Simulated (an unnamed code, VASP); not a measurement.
# GaGe in VASP and in the unnamed code

```xyz
2
Lattice="0.0000 2.8978 2.8978 2.8978 0.0000 2.8978 2.8978 2.8978 0.0000" Properties=species:S:1:pos:R:3 pbc="T T T"
Ge    0.0000    0.0000    0.0000
Ga    1.4489    1.4489    1.4489
```

Alike in both runs: task single point; functional PBE-based global hybrid with a share of 0.15 of exact exchange; k mesh 5 × 5 × 5; occupations fermi-dirac, width 0.05 eV; no spin polarisation.

```csv
,VASP,unnamed code
version,VASP 6.6.1,unnamed code
potentials or method,"VASP PAW PBE potentials, release 64 (Ge_d, Ga_d)",unnamed-code PAW
plane-wave cutoff (eV),500,420
valence electrons in the cell,27,27
```

|  | VASP | unnamed code | unnamed code less VASP |
| --- | --- | --- | --- |
| gap on the k mesh at the Fermi level (eV) | none | none | - |
| pressure (GPa) | -1.1 | -1.1 | -0.03 |

VASP's potentials were made for PBE, not for PBE-based global hybrid. A gap of «none» marks a metal or a gap that the smearing closes.

The k mesh is coarse, so the values compare programs but aren't converged.

How long it took:

|  | VASP | unnamed code |
| --- | --- | --- |
| wall time | not given | 17 s |
| run on | 8 cores (one MPI rank each) | 2 threads |
| processor | AMD EPYC 7R13 (Zen 3) | Arm Neoverse V1 |
| launch command | `mpirun -np 8 vasp_std > vasp.out` | `dft run input.yaml --threads 2 --pin off --max-ram 5632MiB --backend cpu --events-out ev --progress --plain --runs-dir out` |

Each time is that of a single run on a host shared with other jobs, which can slow it. A time includes anything else that the run computed. The unnamed code was a development build.
